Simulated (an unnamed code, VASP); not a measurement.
## BePtBr2: VASP beside the unnamed code

Contents of INCAR:

```
  PREC = Accurate
  ENCUT = 570
  EDIFF = 1E-7
  ISMEAR = 0
  SIGMA = 0.1
  LREAL = F
  LASPH = T
  NELM = 120
  ALGO = Normal
  ISIF = 3
  LWAVE = F
  LCHARG = F
  GGA = PE
  IBRION = 2
  NSW = 100
  EDIFFG = -0.01
  GGA_COMPAT = F
  NELMIN = 4
```

File KPOINTS:

```
regular mesh
0
Gamma
  18 18 6
```

Contents of POSCAR:

```
BePtBr2
1.0
    3.2433129692      0.0000000000      0.0000000000
   -1.6216564846      2.8087914237      0.0000000000
    0.0000000000      0.0000000000      8.9225509674
Be Pt Br
1 1 2
Direct
    0.0000000000      0.0000000000      0.5000000000
    0.0000000000      0.0000000000      0.0000000000
    0.3333333333      0.6666666667      0.6588521364
    0.6666666667      0.3333333333      0.3411478636
```

Input for the unnamed code:

```yaml
crystal:
  lattice:
    - [3.2433129692, 0.0, 0.0]
    - [-1.6216564846, 2.8087914237, 0.0]
    - [0.0, 0.0, 8.9225509674]
  atoms:
    - { symbol: Be, position: [0.0, 0.0, 0.5] }
    - { symbol: Pt, position: [0.0, 0.0, 0.0] }
    - { symbol: Br, position: [0.3333333333, 0.6666666667, 0.6588521364] }
    - { symbol: Br, position: [0.6666666667, 0.3333333333, 0.3411478636] }
basis:
  ecutwfc: 420
kpoints:
  mp_grid: { grid: [18, 18, 6] }
hamiltonian:
  xc: pbe
scf:
  occupations: { method: gaussian, width: 0.1 }
output:
  forces: true
  stress: true
  eigenvalues: true
  write_density: true
  write_potential: true
  elf: true
  volumetric_format: npy
relax:
  adjacent_minimum: "off"
  f_tol: 0.01
  max_steps: 80
  cell: { stress_tol: 0.05 }
```

Alike in both runs: task relaxation of cell and atoms; functional PBE; k mesh 18 × 18 × 6; occupations gaussian, width 0.1 eV; no spin polarisation.

```csv
,VASP,unnamed code
version,VASP 6.6.1,unnamed code
potentials or method,"VASP PAW PBE potentials, release 64 (Be, Pt_sv_GW, Br)","scalar-relativistic, plane waves, PAW"
plane-wave cutoff (eV),570,420
valence electrons in the cell,34,34
```

|  | VASP | unnamed code | unnamed code less VASP |
| --- | --- | --- | --- |
| gap on the k mesh at the Fermi level, each at its own relaxed structure (eV) | none | none | - |
| relaxed volume (Å³/atom) | 20.94 | 23.67 | +2.735 |
| relaxed length of the cell vector where the two differ most in proportion (Å) | 9.314 | 10.661 | +1.3468 |

A gap of «none» marks a metal or a gap that the smearing closes. One of these differences is far larger than is usual between the two programs; its cause wasn't traced.

Spin-orbit coupling is off throughout.

Run times:

- unnamed code: 287 s of wall time on 1 thread of an Arm Neoverse V2, started by `dft run input.yaml --threads 1 --pin off --max-ram 2048MiB --backend cpu --events-out ev --progress --plain --runs-dir out`.

Each run was timed once on a host shared with other jobs, which can slow it. The unnamed code's time covers its whole relaxation, of 14 steps. The unnamed code was a development build.
